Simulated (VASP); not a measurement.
Runs of VASP 6.6.1 on NaI. The structure is that of space group P6_3/mmc (No. 194), or close to it. The cells are those of the table. 

```tsv
task	level	potentials or basis	cell	cutoff (eV)	smearing	gap on the mesh (eV)	pressure (GPa)	relaxed volume (Å³/atom)
relaxation of cell and atoms	PBE	VASP PAW PBE potentials, release 64 (Na_pv, I)	relaxed from a = 5.009, b = 5.009, c = 6.260 Å, angles 90.0, 90.0, 120.0°, 4 atoms	600	fermi-dirac 0.02 eV	3.52	0.0	42.29
single point	r2SCAN	VASP PAW PBE potentials, release 64 (Na_pv, I)	a = 5.416, b = 5.416, c = 6.462 Å, angles 90.0, 90.0, 120.0°, 4 atoms	520	gaussian 0.01 eV	4.19	-0.1	-
single point	PBE	VASP PAW PBE potentials, release 64 (Na_pv, I)	a = 5.468, b = 5.468, c = 6.529 Å, angles 90.0, 90.0, 120.0°, 4 atoms	520	fermi-dirac 0.02 eV	3.52	0.0	-
single point	LDA	VASP PAW LDA potentials, release 64 (Na_pv, I)	a = 5.416, b = 5.416, c = 6.462 Å, angles 90.0, 90.0, 120.0°, 4 atoms	520	gaussian 0.01 eV	3.25	(a)	-
relaxation of cell and atoms	PBEsol	VASP PAW PBE potentials, release 64 (Na_pv, I)	relaxed from a = 5.468, b = 5.468, c = 6.529 Å, angles 90.0, 90.0, 120.0°, 4 atoms	600	fermi-dirac 0.02 eV	3.50	0.0	40.36
single point	PBE	VASP PAW PBE potentials, release 64 (Na_pv, I)	a = 5.416, b = 5.416, c = 6.462 Å, angles 90.0, 90.0, 120.0°, 4 atoms	520	fermi-dirac 0.02 eV	(b)	0.4	-
single point	PBEsol	VASP PAW PBE potentials, release 64 (Na_pv, I)	a = 5.389, b = 5.389, c = 6.393 Å, angles 90.0, 90.0, 120.0°, 4 atoms	520	fermi-dirac 0.02 eV	3.50	0.1	-
single point	r2SCAN	VASP PAW PBE potentials, release 64 (Na_pv, I)	a = 5.416, b = 5.416, c = 6.462 Å, angles 90.0, 90.0, 120.0°, 4 atoms	520	fermi-dirac 0.02 eV	4.19	-0.1	-
```

Alike in all rows: no spin polarisation; k mesh 6 × 6 × 4.

Estimate the missing entries.

(a) -1.1; (b) 3.56.

Caveats: spin-orbit coupling is left out, which moves the levels of the heavy elements; the PAW data sets were made with another functional, which shifts forces and pressure a little (at least some runs); the volume moved by over 15 % at a fixed basis, so the end points are rough (at least some runs).

A k mesh can miss the band edges, and the runs leave out spin-orbit coupling on I.

Wall times with 4 atoms in the input: LDA single point, 84 s; PBEsol single point, 1.8 min; PBE single point (2 runs), 1.7 to 2 min each; r2SCAN single point (2 runs), 5.8 to 7.4 min each; PBEsol cell relaxation, 7.5 min; PBE cell relaxation, 9 min. They ran on one MPI rank of Intel Xeon 8259CL. Launch command: `mpirun -np 1 vasp_std > vasp.out`. This isn't a like-for-like benchmark. The hosts were shared, so the times are rough.
